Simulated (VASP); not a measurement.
A run of VASP 6.6.1 is set up as follows.

The input INCAR:

```
ALGO = Normal
EDIFF = 1E-6
ENCUT = 600
GGA = PS
GGA_COMPAT = False
ISIF = 2
ISMEAR = 0
LASPH = True
LCHARG = False
LREAL = False
LWAVE = False
NBANDS = 28
NELM = 120
PREC = Accurate
SIGMA = 0.02
```

KPOINTS

```
k-points
0
Gamma
  8 8 8
```

Contents of POSCAR:

```
BaTiO3
1.0
    3.9468863080      0.0000000000      0.0000000000
    0.0000000000      2.9337504573      2.9768491997
    0.0000000000     -2.9337504573      2.9768491997
Ba Ti O
1 1 3
Direct
    0.0000000000      0.0178756549      0.0178756549
    0.5000000000      0.5335634695      0.5335634695
    0.0000000000      0.4831077528      0.4831077528
    0.5000000000      0.4936544900      0.9686786325
    0.5000000000      0.9686786325      0.4936544900
```

Potentials or basis: VASP PAW PBE potentials, release 64 (Ba_sv, Ti_sv, O).

Run with:

```bash
$ cat potpaw_PBE.64/Ba_sv/POTCAR potpaw_PBE.64/Ti_sv/POTCAR potpaw_PBE.64/O/POTCAR > POTCAR
$ mpirun -np 1 vasp_std > vasp.out
```

What does it give for the largest force?

0.106 eV/Å.

What does it give for the pressure?

-5.6 GPa.

Predict the band gap on the k mesh.

2.56 eV (least direct gap 3.22 eV).

Stress tensor (GPa, compression positive):
```
-5.59  0.00  0.00
 0.00 -5.51  0.00
 0.00  0.00 -5.61
```

Caveat: the cell stands under tension; the PAW data sets were made with another functional, which shifts forces and pressure a little; spin-orbit coupling is left out, which moves the levels of the heavy elements. A k mesh can miss the band edges.

Cost: the PBEsol single point behind this (5 atoms in its input) took 7.5 min (wall time) on one MPI rank of virtual AMD Turin. The host was shared, so the time is rough.
